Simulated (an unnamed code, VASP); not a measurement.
One calculation of ScAl3N3, two programs

```
Sc Al N
1.0
     5.10985    0.00000    0.00000
    -2.55492    4.42526    0.00000
     0.00000    0.00000    4.93778
Sc Al N
1 3 3
Direct
  0.00000 0.00000 0.00000
  0.50000 0.00000 0.00000
  0.00000 0.50000 0.00000
  0.50000 0.50000 0.00000
  0.33333 0.66667 0.12997
  0.66667 0.33333 0.87003
  0.00000 0.00000 0.50000
```

Alike in both runs: task relaxation of cell and atoms; functional PBE; k mesh 4 × 4 × 3; occupations gaussian, width 0.2 eV; no spin polarisation.

```csv
,VASP,unnamed code
version,VASP 6.6.1,unnamed code
potentials or method,"VASP PAW PBE potentials, release 64 (Sc_sv, Al, N), cutoff 600 eV","scalar-relativistic, plane waves, PAW"
valence electrons in the cell,35,35
```

VASP gave:

* gap on the k mesh at the Fermi level, each at its own relaxed structure (eV): none
* relaxed volume (Å³/atom): 19.66
* relaxed length of the cell vector where the two differ most in proportion (Å): 6.299

**Question.** Which values does the unnamed code return?

**Answer.** gap on the k mesh at the Fermi level, each at its own relaxed structure (eV): none; relaxed volume (Å³/atom): 19.77; relaxed length of the cell vector where the two differ most in proportion (Å): 6.316.

A gap of «none» marks a metal or a gap that the smearing closes.

The k mesh is coarse, so the values compare programs but aren't converged. Noted on VASP's run: the volume moved by over 15 %.

How long it took:

|  | VASP | unnamed code |
| --- | --- | --- |
| wall time | not given | 30 s |
| run on | 1 core | 1 thread |
| processor | Intel Xeon 8259CL | Arm Neoverse V1 |
| launch command | `mpirun -np 1 vasp_std > vasp.out` | `dft run input.yaml --threads 1 --pin off --max-ram 2560MiB --backend cpu --events-out ev --progress --plain --runs-dir out` |

Each run was timed once on a host shared with other jobs, which can slow it. The unnamed code's time covers its whole relaxation, of 11 steps. The unnamed code was a development build.
